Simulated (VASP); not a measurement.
Rb2Ag:

```
Rb Ag
1.0
     5.24484    0.00000    0.00000
    -2.62242    4.54217    0.00000
     0.00000    0.00000    4.14066
Rb Ag
2 1
Direct
  0.33333 0.66667 0.50000
  0.66667 0.33333 0.50000
  0.00000 0.00000 0.00000
```

| Item | Value |
| --- | --- |
| Program | VASP 6.6.1 |
| Task | relaxation of cell and atoms |
| Functional | r2SCAN |
| Potentials or basis | VASP PAW PBE potentials, release 64 (Rb_sv, Ag) |
| Cutoff | 550 eV |
| k mesh | 6 × 6 × 4 |
| Occupations | gaussian, width 0.1 eV |
| Spin | no spin polarisation |

At the start: pressure 5.5 GPa; volume 32.88 Å³/atom.

**Question.** Where does the relaxation end?

**Answer.** Over 7 steps the energy falls by 210.6 meV/atom and the volume is 45.61 Å³/atom (+38.7 %); space group P6/mmm (No. 191, to 0.1 Å) before and after.

The path:
```
step  energy change (eV)  largest force (eV/Å)  pressure (GPa)  volume (Å³)
   1              0.0000                0.0000            5.46        98.64
   2             -0.4628                0.0000            2.00       115.42
   3             -0.6100                0.0000            0.38       130.88
   4             -0.6246                0.0000           -0.04       137.21
   5             -0.6252                0.0000           -0.14       138.97
   6             -0.6292                0.0000           -0.10       138.09
   7             -0.6317                0.0000           -0.05       136.84
```

Final structure:
```
CELL_PARAMETERS angstrom
6.13183 0.00000 0.00000
-3.06592 5.31032 0.00000
0.00000 0.00000 4.20236
ATOMIC_POSITIONS crystal
Rb 0.33333 0.66667 0.50000
Rb 0.66667 0.33333 0.50000
Ag 0.00000 0.00000 0.00000
```

Caveat: the k points lie up to 0.37 Å⁻¹ apart in the final cell, too coarse for converged energies and pressures of a metal; the volume moved by over 15 % at a fixed basis, so the end points are rough; the PAW data sets were made with another functional, which shifts forces and pressure a little.

The r2SCAN cell relaxation behind this (3 atoms in its input) took 41 min of wall time on one MPI rank of Intel Xeon 8259CL. The command was `mpirun -np 1 vasp_std > vasp.out`. The host was shared with other jobs, which can slow a run.
